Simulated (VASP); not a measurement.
# Li2TaO2 (I4/mmm) in VASP: single point with PBE

Aim: the single point of Li2TaO2 with PBE.

Program: VASP 6.6.1. These are calculated values, not measurements. Logs are shortened: lines on timing, memory, paths and dates and some standing lists are left out, and cuts for length are marked.

**1. The cell of the first run**

Symmetry: I4/mmm, No. 139, tetragonal system. The conventional cell has a = 3.593 Å, b = 3.593 Å, c = 8.599 Å, α = 90.00°, β = 90.00°, γ = 90.00°. Li (site symmetry -4m2) has 4 O at 2.07 Å and 4 Li at 2.54 Å and 4 Ta at 2.80 Å within 2.9 Å. Within 3.7 Å of Ta (site symmetry 4/mmm) lie 10 O at 2.78 to 3.18 Å and 8 Li at 2.80 Å and 4 Ta at 3.59 Å. Within 2.8 Å of O (site symmetry 4mm) lie 4 Li at 2.07 Å and 1 O at 2.24 Å and 4 Ta at 2.78 Å.

The cell was generated, and may not be a known phase.

**2. Single point, PBE**

The input, INCAR:

```
SYSTEM = Li2TaO2
ALGO = Normal
EDIFF = 1E-6
ENCUT = 750
GGA = PE
GGA_COMPAT = .False.
ISIF = 2
ISMEAR = 0
LASPH = .True.
LCHARG = .True.
LELF = .True.
LREAL = .False.
LVHAR = .True.
LWAVE = .False.
NBANDS = 22
NELM = 120
PREC = Accurate
SIGMA = 0.1
```

The input, KPOINTS:

```
k-points
0
Gamma
  6 6 6
  0 0 0
```

The input, POSCAR:

```
Li2TaO2
1.0
   -1.7964494400      1.7964494400      4.2993991000
    1.7964494400     -1.7964494400      4.2993991000
    1.7964494400      1.7964494400     -4.2993991000
Li Ta O
2 1 2
Direct
    0.7500000000      0.2500000000      0.5000000000
    0.2500000000      0.7500000000      0.5000000000
    0.0000000000      0.0000000000      0.0000000000
    0.3700000000      0.3700000000      0.0000000000
    0.6300000000      0.6300000000      0.0000000000
```

Potentials or basis: VASP PAW PBE potentials, release 64 (Li_sv, Ta_pv, O).

Started as:

```
$ cat potpaw_PBE.64/Li_sv/POTCAR potpaw_PBE.64/Ta_pv/POTCAR potpaw_PBE.64/O/POTCAR > POTCAR
$ mpirun -np 1 vasp_std > vasp.out
```

OUTCAR:

```text
SYSTEM = Li2TaO2
   EDIFF = 1E-6
   ENCUT = 750
   GGA = PE
   ISIF = 2
   ISMEAR = 0
   LASPH = .True.
   LREAL = .False.
   NELM = 120
   PREC = Accurate

 ion  position               nearest neighbor table
   1  0.750  0.250  0.500-   4 2.07   5 2.07   4 2.07   5 2.07   2 2.54   2 2.54   2 2.54   2 2.54
                             3 2.80   3 2.80   3 2.80   3 2.80
   2  0.250  0.750  0.500-   4 2.07   5 2.07   4 2.07   5 2.07   1 2.54   1 2.54   1 2.54   1 2.54
                             3 2.80   3 2.80   3 2.80   3 2.80
   3  0.000  0.000  0.000-   4 2.78   5 2.78   5 2.78   5 2.78   5 2.78   4 2.78   4 2.78   4 2.78
                             1 2.80   2 2.80   1 2.80   2 2.80   1 2.80   1 2.80   2 2.80   2 2.80
   4  0.370  0.370  0.000-   1 2.07   2 2.07   2 2.07   1 2.07   3 2.78   3 2.78   3 2.78   3 2.78

   5  0.630  0.630  0.000-   2 2.07   1 2.07   1 2.07   2 2.07   3 2.78   3 2.78   3 2.78   3 2.78

  LATTYP: Found a body centered tetragonal cell.
 ALAT       =     3.5928988800
 C/A-ratio  =     2.3932758720

  Lattice vectors:

 A1 = (  -1.7964494400,   1.7964494400,   4.2993991000)
 A2 = (   1.7964494400,  -1.7964494400,   4.2993991000)
 A3 = (   1.7964494400,   1.7964494400,  -4.2993991000)

Analysis of symmetry for initial positions (statically):
=====================================================================
 Subroutine PRICEL returns:
 Original cell was already a primitive cell.

 Routine SETGRP: Setting up the symmetry group for a
 body centered tetragonal supercell.

 Subroutine GETGRP returns: Found 16 space group operations
 (whereof 16 operations were pure point group operations)
 out of a pool of 16 trial point group operations.

The static configuration has the point symmetry D_4h.

Analysis of symmetry for dynamics (positions and initial velocities):
=====================================================================
 Subroutine PRICEL returns:
 Original cell was already a primitive cell.

 Routine SETGRP: Setting up the symmetry group for a
 body centered tetragonal supercell.

 Subroutine GETGRP returns: Found 16 space group operations
 (whereof 16 operations were pure point group operations)
 out of a pool of 16 trial point group operations.

The dynamic configuration has the point symmetry D_4h.

 Subroutine INISYM returns: Found 16 space group operations
 (whereof 16 operations are pure point group operations),
 and found     1 'primitive' translations

----------------------------------------------------------------------------------------

[... 101 lines left out ...]
   NSW    =      0    number of steps for IOM
   IBRION =     -1    ionic relax: 0-MD 1-quasi-New 2-CG
   NFREE  =      0    steps in history (QN), initial steepest desc. (CG)
   ISIF   =      2    stress and relaxation
   ISYM   =      2    0-nonsym 1-usesym 2-fastsym
   POTIM  = 0.5000    time-step for ionic-motion
   TEBEG  =    0.0;   TEEND  =   0.0 temperature during run
   PSTRESS=    0.0 pullay stress
   NELECT =      29.0000    total number of electrons
   NUPDOWN=      -1.0000    fix difference up-down
   EMIN   =  10.00;   EMAX   =-10.00  energy-range for DOS
   EFERMI =   0.00;   METHOD = LEGACY
   ISMEAR =     0;   SIGMA  =   0.10  broadening in eV -4-tet -1-fermi 0-gaus
   EFERMI_NEDOS =   21; number of points for ismear=-14 and -15
   IALGO  =     38    algorithm
   IMIX   =      4    mixing-type and parameters
     AMIX     =   0.40;   BMIX     =  1.00
     AMIX_MAG =   1.60;   BMIX_MAG =  1.00
  volume/ion in A,a.u.               =      11.10        74.91
  Fermi-wavevector in a.u.,A,eV,Ry     =   1.318585  2.491765 23.656005  1.738667
  Thomas-Fermi vector in A             =   2.448545
   LORBIT       =      0    0 simple, 1 ext, 2 COOP (PROOUT), +10 PAW based schemes
   GGA     = PE    functional components
   LHFCALC =     F    Hartree Fock is set to
   AEXX    =    0.0000 exact exchange contribution
   IVDW    =     0    specifies the selected vdW correction
   LEPSILON=     F    determine dielectric tensor
   LRPA    =     F    only Hartree local field effects (RPA)
 non-spin polarized calculation
 Gauss-broadening in eV      SIGMA  =   0.10
  energy-cutoff  :      750.00
  volume of cell :       55.50
 maximum number of plane-waves:      2610
 NGX is ok and might be reduce to    48

 number of electron      29.0000001 magnetization

 Free energy of the ion-electron system (eV)
  ---------------------------------------------------
  ext. energy  EPLUGINS =         0.00000000
  ---------------------------------------------------
  free energy    TOTEN  =       -27.52794029 eV

  energy without entropy =      -27.50470652  energy(sigma->0) =      -27.51632341

 E-fermi :   4.6100     XC(G=0): -10.8424

 val. band max:        4.5907937773   @ k =   0.3333   0.1667   0.0000
 cond. band min:       4.6278165819   @ k =  -0.3333  -0.3333   0.1667
 fundamental gap:      0.0370228045
 Fermi energy:         4.6099772647

 k-point     1 :       0.0000    0.0000    0.0000
  band No.  band energies     occupation
      1     -40.8835      2.00000
      2     -40.7855      2.00000
      3     -31.4052      2.00000
      4     -31.4052      2.00000
      5     -31.3408      2.00000
      6     -14.3675      2.00000
[... 589 lines left out ...]
     21      12.9034      0.00000
     22      13.4257      0.00000

 [... further k-points ...]

------------------------ aborting loop because EDIFF is reached ----------------------------------------

  FORCE on cell =-STRESS in cart. coord.  units (eV):
  Direction    XX          YY          ZZ          XY          YZ          ZX
  --------------------------------------------------------------------------------------
  -------------------------------------------------------------------------------------
  Total      -10.9087403    -10.9087403      7.1027236      0.0000000      0.0000000      0.0000000
  in kB     -314.9107139   -314.9107139    205.0395996      0.0000000      0.0000000      0.0000000
  external PRESSURE =    -141.5939427 kB  Pullay stress =       0.0000000 kB

 VOLUME and BASIS-vectors are now :
 -----------------------------------------------------------------------------
  energy-cutoff  :      750.00
  volume of cell :       55.50
      direct lattice vectors                 reciprocal lattice vectors
    -1.796449440  1.796449440  4.299399100     0.000000000  0.278326787  0.116295321
     1.796449440 -1.796449440  4.299399100     0.278326787  0.000000000  0.116295321
     1.796449440  1.796449440 -4.299399100     0.278326787  0.278326787  0.000000000

 POSITION                                       TOTAL-FORCE (eV/Angst)
 -----------------------------------------------------------------------------------
      0.00000      1.79645      2.14970        -0.000000     -0.000000     -0.000000
      1.79645      0.00000      2.14970        -0.000000     -0.000000     -0.000000
      0.00000      0.00000      0.00000        -0.000000     -0.000000     -0.000000
      0.00000      0.00000      3.18156         0.000000      0.000000     -1.805230
      0.00000      0.00000      5.41724        -0.000000     -0.000000      1.805230
 -----------------------------------------------------------------------------------
    total drift:                                0.000000     -0.000000      0.000000

  FREE ENERGIE OF THE ION-ELECTRON SYSTEM (eV)
  ---------------------------------------------------
  free  energy   TOTEN  =       -27.5279402940 eV

  energy  without entropy=      -27.5047065178  energy(sigma->0) =      -27.51632341
```

OSZICAR:

```text
N       E                     dE             d eps       ncg     rms          rms(c)
DAV:   1     0.263533581147E+03    0.26353E+03   -0.17970E+04  1320   0.178E+03
DAV:   2    -0.128895233506E+02   -0.27642E+03   -0.26241E+03  1592   0.435E+02
DAV:   3    -0.327058409031E+02   -0.19816E+02   -0.19430E+02  1976   0.968E+01
DAV:   4    -0.348421060383E+02   -0.21363E+01   -0.21235E+01  2062   0.214E+01
DAV:   5    -0.348747067142E+02   -0.32601E-01   -0.32600E-01  1746   0.310E+00    0.142E+01
DAV:   6    -0.295440990987E+02    0.53306E+01   -0.49348E+01  1458   0.320E+01    0.127E+01
DAV:   7    -0.278835969080E+02    0.16605E+01   -0.13657E+01  1402   0.171E+01    0.344E+00
DAV:   8    -0.275289285073E+02    0.35467E+00   -0.16457E+00  1580   0.669E+00    0.108E+00
DAV:   9    -0.275355396542E+02   -0.66111E-02   -0.91766E-02  1550   0.168E+00    0.729E-01
DAV:  10    -0.275292574099E+02    0.62822E-02   -0.67648E-02  1668   0.104E+00    0.280E-01
DAV:  11    -0.275280495479E+02    0.12079E-02   -0.47326E-03  1600   0.420E-01    0.726E-02
DAV:  12    -0.275279391081E+02    0.11044E-03   -0.55586E-04  1550   0.111E-01    0.181E-02
DAV:  13    -0.275279468963E+02   -0.77881E-05   -0.71254E-05  1512   0.436E-02    0.169E-02
DAV:  14    -0.275279406064E+02    0.62898E-05   -0.32993E-05  1634   0.226E-02    0.304E-03
DAV:  15    -0.275279402940E+02    0.31242E-06   -0.11663E-06   952   0.584E-03
   1 F= -.27527940E+02 E0= -.27516323E+02  d E =-.232338E-01
```

It took 2.1 min on 1 thread of Intel Xeon 8481C, shared host; peak memory 0.36 GiB.

What came out:

```yaml
Free_energy: -27.5279 eV
Pressure: -14.2 GPa
Largest_force: 1.805 eV/Å
Band_gap_on_the_k_mesh: zero (an odd number of electrons rules out a gap without spin polarisation)
```

Forces on the atoms (eV/Å):
```
Li   0.000  0.000  0.000
Li   0.000  0.000  0.000
Ta   0.000  0.000  0.000
O    0.000  0.000 -1.805
O    0.000  0.000  1.805
```

Stress tensor (GPa, compression positive):
```
-31.49   0.00   0.00
  0.00 -31.49   0.00
  0.00   0.00  20.50
```

Levels at points of the mesh, in eV from the Fermi level:
```
           k point  band 11  band 12  band 13  band 14  band 15  band 16  band 17  band 18  band 19  band 20
(0.00, 0.00, 0.00)    -3.91    -3.91    -2.12    -2.04    -1.76     0.82     1.07     1.40     1.40     3.35
(0.50, 0.00, 0.00)    -3.93    -3.49    -2.64    -0.73     0.04     0.22     0.80     1.95     3.16     3.42
(0.50, 0.50, 0.00)    -4.99    -4.63    -2.48    -0.73     1.16     1.35     1.47     1.87     2.81     4.47
(0.50, 0.50, 0.50)    -3.45    -3.45    -2.58    -1.98    -1.06    -0.10     1.08     1.08     1.12     3.38
```

Caveat: the stress differs along the axes, from -31 to 21 GPa; spin-orbit coupling is left out, which moves the levels of the heavy elements; forces of over 1 eV/Å act on the atoms, so gaps and moduli don't describe the material at rest.

The gap in the log of VASP goes by the Fermi energy; the results here count the filled bands.